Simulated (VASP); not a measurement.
A run of VASP 6.6.1:

File INCAR:

```
PREC = Accurate
ENCUT = 520
EDIFF = 1E-6
ISMEAR = 0
SIGMA = 0.05
LREAL = F
LASPH = T
NELM = 60
ALGO = Normal
ISIF = 2
LWAVE = F
LCHARG = F
GGA = PE
NBANDS = 16
ISYM = 0
```

KPOINTS

```
Automatic mesh
0
Gamma
  9 9 8
```

The input POSCAR:

```
MgS
1.0
    0.0000000000     -2.8485905209     -2.8485905209
   -2.8485905209      0.0000000000     -2.8485905209
    2.8485905209      2.8485905209     -5.6971810419
Mg S
2 2
Direct
    0.0035466883      0.0035466883     -0.0106406621
    0.4964533117      0.4964533117      0.5106406621
    0.3765398852      0.3765398852      0.8703808379
    0.8734601148      0.8734601148      0.3796191621
```

Potentials or basis: VASP PAW PBE potentials, release 64 (Mg, S).

Launch:

```bash
$ cat potpaw_PBE.64/Mg/POTCAR potpaw_PBE.64/S/POTCAR > POTCAR
$ mpirun -np 1 vasp_std > vasp.out
```

Hardware: 1 thread of Intel(R) Xeon(R) 6975P-C (Granite Rapids) (shared host).

**Question.** Estimate the wall time of this run.

**Answer.** It took 9.3 min on 1 thread of Intel(R) Xeon(R) 6975P-C (Granite Rapids), with other jobs on the host, peak memory 0.54 GiB. Counts: scf iterations 14, k points 325.
